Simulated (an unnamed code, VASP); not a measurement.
## Two plane-wave programs on Mg2ZnO3

File INCAR:

```
SYSTEM = Mg2ZnO3
ALGO = Normal
EDIFF = 1E-6
EDIFFG = -0.04
ENCUT = 600
GGA = PE
IBRION = 2
ISIF = 3
ISMEAR = 0
LASPH = .TRUE.
LCHARG = .FALSE.
LREAL = .FALSE.
LWAVE = .FALSE.
NELM = 60
NSW = 90
PREC = Accurate
SIGMA = 0.1
```

File KPOINTS:

```
k-points
0
G
  6 6 6
  0 0 0
```

POSCAR

```
Mg2ZnO3
1.0
   -1.6471772700      2.3294604300      4.9415318000
    1.6471772700     -2.3294604300      4.9415318000
    1.6471772700      2.3294604300     -4.9415318000
Mg Zn O
2 1 3
Direct
    0.1666666700      0.1666666700      0.0000000000
    0.8333333300      0.8333333300      0.0000000000
    0.5000000000      0.5000000000      0.0000000000
    0.0000000000      0.5000000000      0.5000000000
    0.6666666700      0.1666666700      0.5000000000
    0.3333333300      0.8333333300      0.5000000000
```

Input for the unnamed code:

```yaml
crystal:
  lattice:
    - [-1.64717727, 2.32946043, 4.9415318]
    - [1.64717727, -2.32946043, 4.9415318]
    - [1.64717727, 2.32946043, -4.9415318]
  atoms:
    - { symbol: Mg, position: [0.16666667, 0.16666667, 0.0] }
    - { symbol: Mg, position: [0.83333333, 0.83333333, 0.0] }
    - { symbol: Zn, position: [0.5, 0.5, 0.0] }
    - { symbol: O, position: [0.0, 0.5, 0.5] }
    - { symbol: O, position: [0.66666667, 0.16666667, 0.5] }
    - { symbol: O, position: [0.33333333, 0.83333333, 0.5] }
basis:
  ecutwfc: 420
kpoints:
  mp_grid: { grid: [6, 6, 6] }
hamiltonian:
  xc: pbe
scf:
  occupations: { method: gaussian, width: 0.1 }
  lower_state_search: "off"
output:
  forces: true
  stress: true
  eigenvalues: true
relax:
  adjacent_minimum: "off"
  f_tol: 0.04
  max_steps: 70
  cell: { stress_tol: 0.4 }
```

Alike in both runs: task relaxation of cell and atoms; functional PBE; k mesh 6 × 6 × 6; occupations gaussian, width 0.1 eV; no spin polarisation.

|  | VASP | unnamed code |
| --- | --- | --- |
| version | VASP 6.6.1 | unnamed code |
| potentials or method | VASP PAW PBE potentials, release 64 (Mg, Zn, O) | scalar-relativistic, plane waves, PAW |
| plane-wave cutoff (eV) | 600 | 420 |
| valence electrons in the cell | 34 | 50 |

|  | VASP | unnamed code | unnamed code less VASP |
| --- | --- | --- | --- |
| gap on the k mesh at the Fermi level, each at its own relaxed structure (eV) | 2.71 | 2.71 | -0.001 |
| relaxed volume (Å³/atom) | 9.75 | 9.80 | +0.046 |
| relaxed length of the cell vector where the two differ most in proportion (Å) | 5.231 | 5.240 | +0.0089 |

VASP's potentials hold 34 valence electrons a cell and the unnamed code's 50, so a difference there can come from the potentials and not from the codes.

Noted on VASP's run: the volume moved by over 15 %.

How long it took:

|  | unnamed code | VASP |
| --- | --- | --- |
| wall time | 23 s | not given |
| run on | 1 thread | 1 core |
| processor | Intel Xeon 6975P-C (Granite Rapids) | virtual AMD Turin |
| launch command | `dft run input.yaml --threads 1 --pin off --max-ram 2560MiB --backend cpu --events-out ev --progress --plain --runs-dir out` | `mpirun -np 1 vasp_std > vasp.out` |

Each run was timed once on a shared host, so it is rough. The unnamed code's time covers its whole relaxation, of 8 steps. The unnamed code was a development build. These times show the scale of the cost.
